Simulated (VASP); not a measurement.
# TiCo in VASP: further runs, part 3 of 3

VASP 6.6.1.

## 6. Single point, PBE

INCAR reads:

```
SYSTEM = TiCo
PREC = Accurate
ENCUT = 400
EDIFF = 1E-6
ISMEAR = -1
SIGMA = 0.1723
LREAL = Auto
LASPH = .TRUE.
NELM = 120
ALGO = Normal
ISIF = 2
LWAVE = .FALSE.
LCHARG = .FALSE.
GGA = PE
NBANDS = 98
ISYM = -1
GGA_COMPAT = .FALSE.
```

KPOINTS reads:

```
explicit points
1
Reciprocal
  0.25000000   0.25000000   0.25000000 1
```

POSCAR reads:

```
TiCo
1.0
    6.2119360000     -0.0237870000      0.0571590000
   -0.0237870000      6.3309150000     -0.1234120000
    0.0571590000     -0.1234120000      6.2827850000
Ti Co
8 8
Direct
    0.0382868308      0.3552564720      0.8925128704
    0.3043350125      0.6194720503      0.2839406091
    0.0988797305      0.9785187899      0.0719478853
    0.2550278144      0.1891630472      0.4401259720
    0.5497504590      0.5304569479      0.8456465670
    0.6043874122      0.9356240873      0.1930363779
    0.8654948026      0.8488490637      0.6523250984
    0.6979518380      0.1822359138      0.5825276322
    0.4895286915      0.8543353254      0.5440468297
    0.8415176240      0.6067207374      0.1469487359
    0.9999137627      0.5223469956      0.4855887662
    0.4475301607      0.2495972191      0.0707579386
    0.3037640296      0.0369788163      0.8196942568
    0.8031092448      0.2600631606      0.1392587831
    0.2240058252      0.7069303910      0.8235081647
    0.5495767879      0.4807722797      0.4165450209
```

Potentials or basis: VASP PAW PBE potentials, release 64 (Ti_sv, Co).

Launch:

```bash
$ cat potpaw_PBE.64/Ti_sv/POTCAR potpaw_PBE.64/Co/POTCAR > POTCAR
$ mpirun -np 1 vasp_std > vasp.out
```

OUTCAR:

```text
SYSTEM = TiCo
   PREC = Accurate
   ENCUT = 400
   EDIFF = 1E-6
   ISMEAR = -1
   LREAL = Auto
   LASPH = .TRUE.
   NELM = 120
   ISIF = 2
   GGA = PE
   ISYM = -1

 ion  position               nearest neighbor table
   1  0.038  0.355  0.893-  14 2.21  10 2.52  15 2.55  13 2.63   3 2.71  11 2.82  12 2.89
   2  0.304  0.619  0.284-  16 1.98  11 2.35   9 2.46   6 2.79  12 2.80  10 3.02  15 3.02
   3  0.099  0.979  0.072-  13 2.06  15 2.40  14 2.59   1 2.71  12 2.75   4 2.81  10 2.88
   4  0.255  0.189  0.440-  16 2.60  13 2.63  12 2.63  11 2.65   9 2.69   3 2.81   8 2.91
   5  0.550  0.530  0.846-  15 2.33  12 2.39  10 2.67  16 2.70   8 2.85   9 2.88
   6  0.604  0.936  0.193-   9 2.38  12 2.38  14 2.42  10 2.56   2 2.79   8 2.92
   7  0.865  0.849  0.652-   8 2.42  11 2.43   9 2.45  15 2.67
   8  0.698  0.182  0.583-  16 2.39   7 2.42   9 2.44   5 2.85  14 2.91   4 2.91   6 2.92  11 2.92
                            13 3.00
   9  0.490  0.854  0.544-  13 2.34   6 2.38   8 2.44   7 2.45   2 2.46  16 2.50  15 2.58   4 2.69
                             5 2.88
  10  0.842  0.607  0.147-  14 2.20  11 2.44   1 2.52   6 2.56  16 2.60   5 2.67   3 2.88   2 3.02
[... 10 lines left out ...]
  16  0.550  0.481  0.417-   2 1.98   8 2.39   9 2.50   4 2.60  10 2.60  12 2.66  14 2.69   5 2.70
                            11 2.85

IMPORTANT INFORMATION: All symmetrisations will be switched off!
NOSYMM: (Re-)initialisation of all symmetry stuff for point group C_1.

----------------------------------------------------------------------------------------

                                     Primitive cell

  volume of cell :     246.9661

  direct lattice vectors                    reciprocal lattice vectors
     6.211936000 -0.023787000  0.057159000     0.160995990  0.000576575 -0.001453370
    -0.023787000  6.330915000 -0.123412000     0.000576575  0.158017621  0.003098676
     0.057159000 -0.123412000  6.282785000    -0.001453370  0.003098676  0.159239173

  length of vectors
     6.212244509  6.332162433  6.284256919     0.161003583  0.158049052  0.159275950

  position of ions in fractional coordinates (direct lattice)
[... 90 lines left out ...]
   GGA     = PE    functional components
   LHFCALC =     F    Hartree Fock is set to
   AEXX    =    0.0000 exact exchange contribution
   IVDW    =     0    specifies the selected vdW correction
   LEPSILON=     F    determine dielectric tensor
   LRPA    =     F    only Hartree local field effects (RPA)
 non-spin polarized calculation
  energy-cutoff  :      400.00
  volume of cell :      246.97
 maximum number of plane-waves:      4482
 NGX is ok and might be reduce to    40
   NGX = 21   NGY = 21   NGZ = 21

 number of electron     167.9999970 magnetization

 Free energy of the ion-electron system (eV)
  ---------------------------------------------------
  ext. energy  EPLUGINS =         0.00000000
  ---------------------------------------------------
  free energy    TOTEN  =      -116.92033277 eV

  energy without entropy =     -114.87050760  energy(sigma->0) =     -115.89542018

 E-fermi :   7.9395     XC(G=0): -11.6508

 val. band max:        7.9385064030   @ k =   0.2500   0.2500   0.2500
 cond. band min:       7.9764667190   @ k =   0.2500   0.2500   0.2500
 fundamental gap:      0.0379603161
 Fermi energy:         7.9394638357

 k-point     1 :       0.2500    0.2500    0.2500
  band No.  band energies     occupation
      1     -49.2172      2.00000
      2     -49.1483      2.00000
      3     -49.0059      2.00000
      4     -48.9993      2.00000
      5     -48.9890      2.00000
      6     -48.8552      2.00000
[... 88 lines left out ...]
     95       8.8886      0.00807
     96       9.0379      0.00340
 [bands above 96 left out]

------------------------ aborting loop because EDIFF is reached ----------------------------------------

  FORCE on cell =-STRESS in cart. coord.  units (eV):
  Direction    XX          YY          ZZ          XY          YZ          ZX
  --------------------------------------------------------------------------------------
  -------------------------------------------------------------------------------------
  Total       -7.7905549      1.9009474    -14.0277598     -1.3207921     -0.8237064     -0.2805117
  in kB      -50.5407500     12.3322805    -91.0042364     -8.5685579     -5.3437451     -1.8198024
  external PRESSURE =     -43.0709019 kB  Pullay stress =       0.0000000 kB

 VOLUME and BASIS-vectors are now :
 -----------------------------------------------------------------------------
  energy-cutoff  :      400.00
  volume of cell :      246.97
      direct lattice vectors                 reciprocal lattice vectors
     6.211936000 -0.023787000  0.057159000     0.160995990  0.000576575 -0.001453370
    -0.023787000  6.330915000 -0.123412000     0.000576575  0.158017621  0.003098676
     0.057159000 -0.123412000  6.282785000    -0.001453370  0.003098676  0.159239173

 POSITION                                       TOTAL-FORCE (eV/Angst)
 -----------------------------------------------------------------------------------
      0.28040      2.13804      5.56581         1.055815      1.220346     -1.070869
      1.89200      3.87954      1.72488        -2.825431      0.698388     -1.273211
      0.59507      6.18369      0.33692        -1.885475     -1.356512      2.108013
      1.60487      1.13719      2.75645        -0.599253      0.590119      0.806020
      3.45073      3.24084      5.27897        -0.131536      0.356654      0.052215
      3.74319      5.88516      1.13188         0.470712     -0.975068     -0.820710
[... 8 lines left out ...]
      1.42176      4.36856      5.09949        -0.384944     -2.022920     -0.253572
      3.42631      2.97925      2.58914         3.406215     -1.023764      0.166300
 -----------------------------------------------------------------------------------
    total drift:                               -0.004973      0.001818     -0.003378

  FREE ENERGIE OF THE ION-ELECTRON SYSTEM (eV)
  ---------------------------------------------------
  free  energy   TOTEN  =      -116.9203327658 eV

  energy  without entropy=     -114.8705076013  energy(sigma->0) =     -115.89542018
```

Wall time 1.7 min (1 thread of AMD EPYC 7R43 (Zen 3), shared host); peak memory 0.22 GiB.

What came out:

```
Free energy   : -116.9203 eV
Pressure      : -4.3 GPa
Largest force : 3.561 eV/Å
```

Forces on the atoms (eV/Å):
```
Ti   1.056  1.220 -1.071
Ti  -2.825  0.698 -1.273
Ti  -1.885 -1.357  2.108
Ti  -0.599  0.590  0.806
Ti  -0.132  0.357  0.052
Ti   0.471 -0.975 -0.821
Ti   1.016 -1.469 -0.067
Ti  -0.021  1.491  0.015
Co  -0.336 -0.133  0.659
Co   0.536  1.780 -0.321
Co  -0.904 -0.802  0.580
Co  -0.887  0.369  0.336
Co   1.106  2.301 -2.042
Co   0.384 -1.025  1.125
Co  -0.385 -2.023 -0.254
Co   3.406 -1.024  0.166
```

Stress tensor (GPa, compression positive):
```
-5.05 -0.86 -0.18
-0.86  1.23 -0.53
-0.18 -0.53 -9.10
```

Levels at points of the mesh, in eV from the Fermi level:
| k point | band 81 | band 82 | band 83 | band 84 | band 85 | band 86 | band 87 | band 88 |
| --- | --- | --- | --- | --- | --- | --- | --- | --- |
| (0.25, 0.25, 0.25) | -0.35 | -0.29 | -0.15 | 0.00 | 0.04 | 0.16 | 0.23 | 0.32 |

Caveat: atoms lie so close that the PAW spheres overlap strongly, which falsifies energies and pressures; the atoms stand as in a frame of molecular dynamics; the run has no spin polarisation. Spin polarisation is off, so any magnetic state and its effect on volume and gap are missing.

## 7. Single point, PBE

INCAR reads:

```
PREC     = Accurate       # precision mode
ENCUT    = 400            # plane-wave cutoff, eV
EDIFF    = 1E-6           # SCF threshold, eV
ISMEAR   = -1             # smearing method
SIGMA    = 0.1723         # smearing width, eV
LREAL    = Auto         
LASPH    = T              # aspherical terms in the spheres
NELM     = 120            # most SCF steps
ALGO     = Normal         # electronic algorithm
ISIF     = 2              # what is computed and relaxed
LWAVE    = F              # write WAVECAR
LCHARG   = T              # write CHGCAR
GGA      = PE             # functional
LELF     = T              # ELF
LVHAR    = T            
NBANDS   = 98             # bands
ISYM     = -1           
GGA_COMPAT= F
```

KPOINTS is that of step 6.

POSCAR reads:

```
TiCo
1.0
    6.2119360000     -0.0237870000      0.0571590000
   -0.0237870000      6.3309150000     -0.1234120000
    0.0571590000     -0.1234120000      6.2827850000
Ti Co
8 8
Direct
    0.1134351590      0.3509303198      0.8993269979
    0.2825004371      0.6224807379      0.2806437194
    0.0691384862      1.0432547785      0.1449999120
    0.3346532935      0.2205991452      0.4523793404
    0.6661969692      0.5703769748      0.8705824265
    0.5569828783      0.9314546396      0.1508864454
    0.9267638646      0.7579790107      0.5735970290
    0.7416367469      0.1458713732      0.7164372270
    0.5457372498      0.7809243158      0.5058342178
    0.9202690154      0.6801156598      0.1595144155
    0.9625016178      0.3445166603      0.4930206684
    0.4393424072      0.2279642848      0.1161789168
    0.3177657563      0.0084099323      0.7974335766
    0.8677397845      0.3110978075      0.1306019646
    0.2942199344      0.6740408949      0.7973373938
    0.6066597392      0.4812243766      0.3654264468
```

Launch:

```bash
$ cat potpaw_PBE.64/Ti_sv/POTCAR potpaw_PBE.64/Co/POTCAR > POTCAR
$ mpirun -np 1 vasp_std > vasp.out
```

It took 1.8 min on 1 thread of AMD EPYC 7R43 (Zen 3), shared host; peak memory 0.21 GiB.

Results (log left out):

```
Free energy   : -116.5624 eV
Pressure      : -3.6 GPa
Largest force : 3.457 eV/Å
```

Forces in eV/Å, atoms in the order of the input:
```
Ti   1.765  1.710 -2.432
Ti  -1.240 -0.073 -0.750
Ti  -0.054 -2.844  0.255
Ti  -0.095 -0.633  2.590
Ti  -0.975 -0.878 -0.084
Ti   1.863 -1.595 -0.002
Ti   0.849 -0.252 -0.564
Ti  -0.810 -0.126  0.201
Co  -0.214  2.446  1.890
Co  -0.350  0.265  0.293
Co   0.145  0.729  0.334
Co   0.416  2.503 -2.175
Co   0.307  1.181 -0.055
Co  -2.803 -0.193  0.421
Co  -0.218 -0.902  0.290
Co   1.415 -1.340 -0.213
```

Stress tensor (GPa, compression positive):
```
-4.04 -0.27 -1.11
-0.27  2.01 -0.02
-1.11 -0.02 -8.64
```

Levels at points of the mesh, in eV from the Fermi level:
```
           k point  band 80  band 81  band 82  band 83  band 84  band 85  band 86  band 87  band 88  band 89
(0.25, 0.25, 0.25)    -0.48    -0.36    -0.17    -0.08    -0.02     0.02     0.07     0.22     0.32     0.45
```

Caveat: the atoms stand as in a frame of molecular dynamics; the run has no spin polarisation. Spin polarisation is off, so any magnetic state and its effect on volume and gap are missing.

## 8. Summary

```tsv
cell	smearing	pressure (GPa)	largest force (eV/Å)
as given, atomic positions A	fermi-dirac 0.2396 eV	-0.6	3.07
as given, atomic positions B	fermi-dirac 0.2396 eV	0.6	5.59
as given, atomic positions C	fermi-dirac 0.2396 eV	-0.7	4.89
as given, atomic positions D	fermi-dirac 0.1723 eV	-4.1	2.60
as given, atomic positions E	fermi-dirac 0.1723 eV	-4.3	3.56
as given, atomic positions F	fermi-dirac 0.1723 eV	-3.6	3.46
```

Alike in all rows: task single point; level PBE; potentials or basis VASP PAW PBE potentials, release 64 (Ti_sv, Co); no spin polarisation; k mesh 1 × 1 × 1, shifted; cutoff (eV) 400.

Caveats: the atoms stand as in a frame of molecular dynamics; the run has no spin polarisation; atoms lie so close that the PAW spheres overlap strongly, which falsifies energies and pressures (at least some runs).

Absolute energies hang on the potentials; compare differences alone.
